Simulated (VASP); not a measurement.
# CaTaO (P-6m2) in VASP: a series of runs

CaTaO is run at these levels: PBE; tasks: single point.

Everything below comes from runs of VASP 6.6.1. Logs are shortened: lines on timing, memory, paths and dates and some standing lists are left out, and cuts for length are marked.

## (1) The cell of the first run

The structure is hexagonal, space group P-6m2 (No. 187). Conventional cell: a = 4.065 Å, b = 4.065 Å, c = 3.699 Å, α = 90.00°, β = 90.00°, γ = 120.00°. Within 3.1 Å of Ca (site symmetry -6m2) lie 3 O at 2.35 Å and 6 Ta at 2.99 Å. Within 3.9 Å of Ta (site symmetry -6m2) lie 6 Ca at 2.99 Å and 6 O at 2.99 Å and 2 Ta at 3.70 Å. O (site symmetry -6m2) has 3 Ca at 2.35 Å and 6 Ta at 2.99 Å within 3.1 Å.

The cell was generated, and may not be a known phase.

## (2) Single point, PBE

Input file INCAR:

```
SYSTEM = CaTaO
  PREC = Accurate
  ENCUT = 600
  EDIFF = 1E-6
  ISMEAR = 0
  SIGMA = 0.1
  LREAL = .FALSE.
  LASPH = .TRUE.
  NELM = 120
  ALGO = Normal
  ISIF = 2
  LWAVE = .FALSE.
  LCHARG = .TRUE.
  GGA = PE
  LELF = .TRUE.
  LVHAR = .TRUE.
  NBANDS = 20
  GGA_COMPAT = .FALSE.
```

Input file KPOINTS:

```
Automatic mesh
0
G
  6 6 6
  0 0 0
```

Input file POSCAR:

```
CaTaO
1.0
    4.0648924200      0.0000000000      0.0000000000
   -2.0324462100      3.5203001000      0.0000000000
    0.0000000000      0.0000000000      3.6985121600
Ca Ta O
1 1 1
Direct
    0.6666666700      0.3333333300      0.5000000000
    0.3333333300      0.6666666700      0.0000000000
    0.0000000000      0.0000000000      0.5000000000
```

Potentials or basis: VASP PAW PBE potentials, release 64 (Ca_sv, Ta_pv, O).

Launch:

```bash
cat potpaw_PBE.64/Ca_sv/POTCAR potpaw_PBE.64/Ta_pv/POTCAR potpaw_PBE.64/O/POTCAR > POTCAR
mpirun -np 1 vasp_std > vasp.out
```

OUTCAR:

```text
SYSTEM = CaTaO
   PREC = Accurate
   ENCUT = 600
   EDIFF = 1E-6
   ISMEAR = 0
   LREAL = .FALSE.
   LASPH = .TRUE.
   NELM = 120
   ISIF = 2
   GGA = PE

 ion  position               nearest neighbor table
   1  0.667  0.333  0.500-   3 2.35   3 2.35   3 2.35   2 2.99   2 2.99   2 2.99   2 2.99   2 2.99
                             2 2.99
   2  0.333  0.667  0.000-   1 2.99   1 2.99   1 2.99   1 2.99   1 2.99   1 2.99
   3  0.000  0.000  0.500-   1 2.35   1 2.35   1 2.35

  LATTYP: Found a hexagonal cell.
 ALAT       =     4.0648924200
 C/A-ratio  =     0.9098671694

  Lattice vectors:

 A1 = (   4.0648924200,   0.0000000000,   0.0000000000)
 A2 = (  -2.0324462100,   3.5203001000,   0.0000000000)
 A3 = (   0.0000000000,   0.0000000000,   3.6985121600)

Analysis of symmetry for initial positions (statically):
=====================================================================
 Subroutine PRICEL returns:
 Original cell was already a primitive cell.

 Routine SETGRP: Setting up the symmetry group for a
 hexagonal supercell.

 Subroutine GETGRP returns: Found 12 space group operations
 (whereof 12 operations were pure point group operations)
 out of a pool of 24 trial point group operations.

The static configuration has the point symmetry D_3h.

Analysis of symmetry for dynamics (positions and initial velocities):
=====================================================================
 Subroutine PRICEL returns:
 Original cell was already a primitive cell.

 Routine SETGRP: Setting up the symmetry group for a
 hexagonal supercell.

 Subroutine GETGRP returns: Found 12 space group operations
 (whereof 12 operations were pure point group operations)
 out of a pool of 24 trial point group operations.

The dynamic configuration has the point symmetry D_3h.

 Subroutine INISYM returns: Found 12 space group operations
 (whereof 12 operations are pure point group operations),
 and found     1 'primitive' translations

----------------------------------------------------------------------------------------

                                     Primitive cell

  volume of cell :      52.9244

  direct lattice vectors                    reciprocal lattice vectors
     4.064892420  0.000000000  0.000000000     0.246008971  0.142033345  0.000000000
    -2.032446210  3.520300100  0.000000000     0.000000000  0.284066691  0.000000000
     0.000000000  0.000000000  3.698512160     0.000000000  0.000000000  0.270378995

  length of vectors
     4.064892420  4.064892421  3.698512160     0.284066691  0.284066691  0.270378995

  position of ions in fractional coordinates (direct lattice)
     0.666666670  0.333333330  0.500000000
     0.333333330  0.666666670  0.000000000
     0.000000000  0.000000000  0.500000000

  ion indices of the primitive-cell ions
   primitive index   ion index
                 1           1
                 2           2
                 3           3

----------------------------------------------------------------------------------------

 KPOINTS: Automatic mesh

Automatic generation of k-mesh.
 Grid dimensions read from file:
 generate k-points for:    6    6    6

 Generating k-lattice:

  Cartesian coordinates                     Fractional coordinates (reciprocal lattice)
     0.041001495  0.023672224  0.000000000     0.166666667  0.000000000  0.000000000
     0.000000000  0.047344448  0.000000000     0.000000000  0.166666667  0.000000000
     0.000000000  0.000000000  0.045063166     0.000000000  0.000000000  0.166666667

  Length of vectors
     0.047344448  0.047344448  0.045063166

  Shift w.r.t. Gamma in fractional coordinates (k-lattice)
     0.000000000  0.000000000  0.000000000

 Subroutine IBZKPT returns following result:
 ===========================================

 Found     28 irreducible k-points:

 Following reciprocal coordinates:
            Coordinates               Weight
  0.000000  0.000000  0.000000      1.000000
  0.166667  0.000000  0.000000      6.000000
  0.333333 -0.000000  0.000000      6.000000
  0.500000  0.000000  0.000000      3.000000
  0.166667  0.166667  0.000000      6.000000
  0.333333  0.166667  0.000000     12.000000
[... 16 lines left out ...]
  0.166667  0.000000  0.500000      6.000000
  0.333333 -0.000000  0.500000      6.000000
 [... further k-points ...]
   k-points           NKPTS =     28   k-points in BZ     NKDIM =     28   number of bands    NBANDS=     20
   number of dos      NEDOS =    301   number of ions     NIONS =      3
   total plane-waves  NPLWV =  30720
   dimension x,y,z NGX =    32 NGY =   32 NGZ =   30
   dimension x,y,z NGXF=    64 NGYF=   64 NGZF=   60
   ions per type =               1   1   1
   NGX,Y,Z   is equivalent  to a cutoff of  13.09, 13.09, 13.48 a.u.
   NGXF,Y,Z  is equivalent  to a cutoff of  26.17, 26.17, 26.97 a.u.
 SYSTEM =  CaTaO
   PREC   = accura    normal or accurate (medium, high low for compatibility)
   ISTART =      0    job   : 0-new  1-cont  2-samecut
   ICHARG =      2    charge: 1-file 2-atom 10-const
   ISPIN  =      1    spin polarized calculation?
   LNONCOLLINEAR =      F non collinear calculations
   LSORBIT =      F    spin-orbit coupling
   LASPH  =      T    aspherical Exc in radial PAW
   ENCUT  =  600.0 eV  44.10 Ry    6.64 a.u.   8.12  8.12  7.39*2*pi/ulx,y,z
   NELM   =    120;   NELMIN=  2; NELMDL= -5     # of ELM steps
   EDIFF  = 0.1E-05   stopping-criterion for ELM
   LREAL  =      F    real-space projection
   EDIFFG = 0.1E-04   stopping-criterion for IOM
   NSW    =      0    number of steps for IOM
   IBRION =     -1    ionic relax: 0-MD 1-quasi-New 2-CG
   NFREE  =      0    steps in history (QN), initial steepest desc. (CG)
   ISIF   =      2    stress and relaxation
   ISYM   =      2    0-nonsym 1-usesym 2-fastsym
   POTIM  = 0.5000    time-step for ionic-motion
   TEBEG  =    0.0;   TEEND  =   0.0 temperature during run
   PSTRESS=    0.0 pullay stress
   NELECT =      27.0000    total number of electrons
   NUPDOWN=      -1.0000    fix difference up-down
   EMIN   =  10.00;   EMAX   =-10.00  energy-range for DOS
   EFERMI =   0.00;   METHOD = LEGACY
   ISMEAR =     0;   SIGMA  =   0.10  broadening in eV -4-tet -1-fermi 0-gaus
   EFERMI_NEDOS =   21; number of points for ismear=-14 and -15
   IALGO  =     38    algorithm
   IMIX   =      4    mixing-type and parameters
     AMIX     =   0.40;   BMIX     =  1.00
     AMIX_MAG =   1.60;   BMIX_MAG =  1.00
  volume/ion in A,a.u.               =      17.64       119.05
  Fermi-wavevector in a.u.,A,eV,Ry     =   1.308110  2.471969 23.281621  1.711151
  Thomas-Fermi vector in A             =   2.438799
   LORBIT       =      0    0 simple, 1 ext, 2 COOP (PROOUT), +10 PAW based schemes
   GGA     = PE    functional components
   LHFCALC =     F    Hartree Fock is set to
   AEXX    =    0.0000 exact exchange contribution
   IVDW    =     0    specifies the selected vdW correction
   LEPSILON=     F    determine dielectric tensor
   LRPA    =     F    only Hartree local field effects (RPA)
 non-spin polarized calculation
 Gauss-broadening in eV      SIGMA  =   0.10
  energy-cutoff  :      600.00
  volume of cell :       52.92
 maximum number of plane-waves:      1790
   NGX = 17   NGY = 17   NGZ = 15

 number of electron      26.9999999 magnetization

 Free energy of the ion-electron system (eV)
  ---------------------------------------------------
  ext. energy  EPLUGINS =         0.00000000
  ---------------------------------------------------
  free energy    TOTEN  =       -16.69803198 eV

  energy without entropy =      -16.67101710  energy(sigma->0) =      -16.68452454

 E-fermi :   4.3525     XC(G=0): -10.8210

 val. band max:        4.3511891515   @ k =   0.5000   0.0000   0.0000
 cond. band min:       4.3812460807   @ k =   0.1667   0.0000   0.3333
 fundamental gap:      0.0300569292
 Fermi energy:         4.3524524738

 k-point     1 :       0.0000    0.0000    0.0000
  band No.  band energies     occupation
      1     -35.1563      2.00000
      2     -31.1786      2.00000
      3     -31.0956      2.00000
      4     -31.0956      2.00000
      5     -16.2916      2.00000
      6     -16.2916      2.00000
[... 12 lines left out ...]
     19       9.9399      0.00000
     20       9.9399      0.00000

 k-point     2 :       0.1667    0.0000    0.0000
  band No.  band energies     occupation
      1     -35.1553      2.00000
      2     -31.1775      2.00000
      3     -31.0987      2.00000
      4     -31.0974      2.00000
      5     -16.4304      2.00000
      6     -16.2992      2.00000
[... 12 lines left out ...]
     19       9.8678      0.00000
     20       9.9418      0.00000

 k-point     3 :       0.3333   -0.0000    0.0000
  band No.  band energies     occupation
      1     -35.1531      2.00000
      2     -31.1755      2.00000
      3     -31.1050      2.00000
      4     -31.1010      2.00000
      5     -16.6620      2.00000
      6     -16.3143      2.00000
[... 12 lines left out ...]
     19       9.6809      0.00000
     20       9.7204      0.00000

 k-point     4 :       0.5000    0.0000    0.0000
  band No.  band energies     occupation
      1     -35.1520      2.00000
      2     -31.1744      2.00000
      3     -31.1081      2.00000
      4     -31.1028      2.00000
      5     -16.7617      2.00000
      6     -16.3218      2.00000
[... 12 lines left out ...]
     19       9.2367      0.00000
     20       9.6567      0.00000

 k-point     5 :       0.1667    0.1667    0.0000
  band No.  band energies     occupation
      1     -35.1536      2.00000
      2     -31.1760      2.00000
      3     -31.1047      2.00000
      4     -31.0988      2.00000
      5     -16.5952      2.00000
      6     -16.3252      2.00000
[... 12 lines left out ...]
     19       9.4146      0.00000
     20       9.7488      0.00000
[... 353 lines left out ...]
      6     -16.3658      2.00000
[... 12 lines left out ...]
     19       7.8984      0.00000
     20       8.2403      0.00000

 k-point    22 :       0.0000    0.0000    0.5000
  band No.  band energies     occupation
      1     -35.1544      2.00000
      2     -31.2152      2.00000
      3     -31.0897      2.00000
      4     -31.0897      2.00000
      5     -16.4561      2.00000
      6     -16.2819      2.00000
[... 12 lines left out ...]
     19      10.3412      0.00000
     20      10.3412      0.00000

 k-point    23 :       0.1667    0.0000    0.5000
  band No.  band energies     occupation
      1     -35.1492      2.00000
      2     -31.2189      2.00000
      3     -31.0965      2.00000
      4     -31.0913      2.00000
      5     -16.4438      2.00000
      6     -16.4004      2.00000
[... 12 lines left out ...]
     19       9.7193      0.00000
     20       9.7848      0.00000

 k-point    24 :       0.3333   -0.0000    0.5000
  band No.  band energies     occupation
      1     -35.1390      2.00000
      2     -31.2263      2.00000
      3     -31.1100      2.00000
      4     -31.0945      2.00000
      5     -16.6124      2.00000
      6     -16.4197      2.00000
[... 12 lines left out ...]
     19       8.3820      0.00000
     20       8.6004      0.00000

 [... further k-points ...]

------------------------ aborting loop because EDIFF is reached ----------------------------------------

  FORCE on cell =-STRESS in cart. coord.  units (eV):
  Direction    XX          YY          ZZ          XY          YZ          ZX
  --------------------------------------------------------------------------------------
  -------------------------------------------------------------------------------------
  Total       -0.1970787     -0.1970787      3.0007079      0.0000000     -0.0000000      0.0000000
  in kB       -5.9661546     -5.9661546     90.8402887      0.0000000     -0.0000000      0.0000000
  external PRESSURE =      26.3026598 kB  Pullay stress =       0.0000000 kB

 VOLUME and BASIS-vectors are now :
 -----------------------------------------------------------------------------
  energy-cutoff  :      600.00
  volume of cell :       52.92
      direct lattice vectors                 reciprocal lattice vectors
     4.064892420  0.000000000  0.000000000     0.246008971  0.142033345  0.000000000
    -2.032446210  3.520300100  0.000000000     0.000000000  0.284066691  0.000000000
     0.000000000  0.000000000  3.698512160     0.000000000  0.000000000  0.270378995

 POSITION                                       TOTAL-FORCE (eV/Angst)
 -----------------------------------------------------------------------------------
      2.03245      1.17343      1.84926         0.000000      0.000000      0.000000
     -0.00000      2.34687      0.00000        -0.000000     -0.000000      0.000000
      0.00000      0.00000      1.84926         0.000000     -0.000000      0.000000
 -----------------------------------------------------------------------------------
    total drift:                               -0.000009      0.000005     -0.000000

  FREE ENERGIE OF THE ION-ELECTRON SYSTEM (eV)
  ---------------------------------------------------
  free  energy   TOTEN  =       -16.6980319792 eV

  energy  without entropy=      -16.6710171030  energy(sigma->0) =      -16.68452454
```

Wall time 41 s (1 thread of Intel Xeon (Emerald Rapids), shared host); peak memory 0.2 GiB.

Results:

```yaml
Free_energy: -16.6980 eV
Pressure: 2.6 GPa
Band_gap_on_the_k_mesh: zero (an odd number of electrons rules out a gap without spin polarisation)
```

Levels at points of the mesh, in eV from the Fermi level:
```csv
k point,band 11,band 12,band 13,band 14,band 15,band 16
"(0.00, 0.00, 0.00)",-4.00,-3.06,-2.21,0.28,0.28,0.48
"(0.50, 0.00, 0.00)",-3.53,-1.96,-0.86,0.00,0.89,1.14
"(0.00, 0.00, 0.50)",-4.27,-0.93,-0.93,-0.18,0.55,0.55
"(0.50, 0.00, 0.50)",-3.71,-0.84,-0.14,0.41,0.75,0.83
```

Caveat: the stress differs along the axes, from -1 to 9 GPa; spin-orbit coupling is left out, which moves the levels of the heavy elements.

(Continued in part 2 of 2.)

The gap in the log of VASP goes by the Fermi energy; the results here count the filled bands.